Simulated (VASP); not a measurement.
Wanted: the native input for a VASP 6.6.1 run.

```
Task                   : single point
Functional             : PBE
Potentials or basis    : VASP PAW PBE potentials, release 64 (Y_sv)
Cutoff                 : 520 eV
k mesh                 : 15 × 15 × 4
Occupations            : gaussian, width 0.1 eV
Spin                   : no spin polarisation
Dipole correction      : no
Further INCAR settings : ALGO = Fast; EDIFF = 1e-06; NBANDS = 30
```

The structure of Y lies in POSCAR:

```
Y
1.0
    3.1474375956      0.0000000000      0.0000000000
   -1.5737187978      2.7257609147      0.0000000000
    0.0000000000      0.0000000000     10.0912045984
Y
4
Direct
    0.0000000000      0.0000000000      0.0000000000
    0.3333333333      0.6666666667      0.2500000000
    0.0000000000      0.0000000000      0.5000000000
    0.6666666667      0.3333333333      0.7500000000
```

One way to write it, as run:

INCAR

```
SYSTEM = Y
ALGO = Fast
EDIFF = 1E-6
ENCUT = 520
GGA = PE
ISIF = 2
ISMEAR = 0
LASPH = .True.
LCHARG = .False.
LREAL = .False.
LWAVE = .False.
NBANDS = 30
NELM = 60
PREC = Accurate
SIGMA = 0.1
```

KPOINTS

```
k-points
0
Gamma
  15 15 4
  0 0 0
```

Potentials or basis: VASP PAW PBE potentials, release 64 (Y_sv).

The run is started by

```bash
$ cat potpaw_PBE.64/Y_sv/POTCAR > POTCAR
$ mpirun -np 1 vasp_std > vasp.out
```

It gave:

```json
{
  "Pressure": "29.7 GPa",
  "Band gap on the k mesh": "zero (bands 22 and 23 overlap by 2.15 eV)"
}
```

Caveat: the cell stands under pressure.

Wall time 5.9 min on 1 thread of Intel(R) Xeon(R) Platinum 8375C CPU @ 2.90GHz (Ice Lake), with other jobs on the host, peak memory 0.33 GiB.
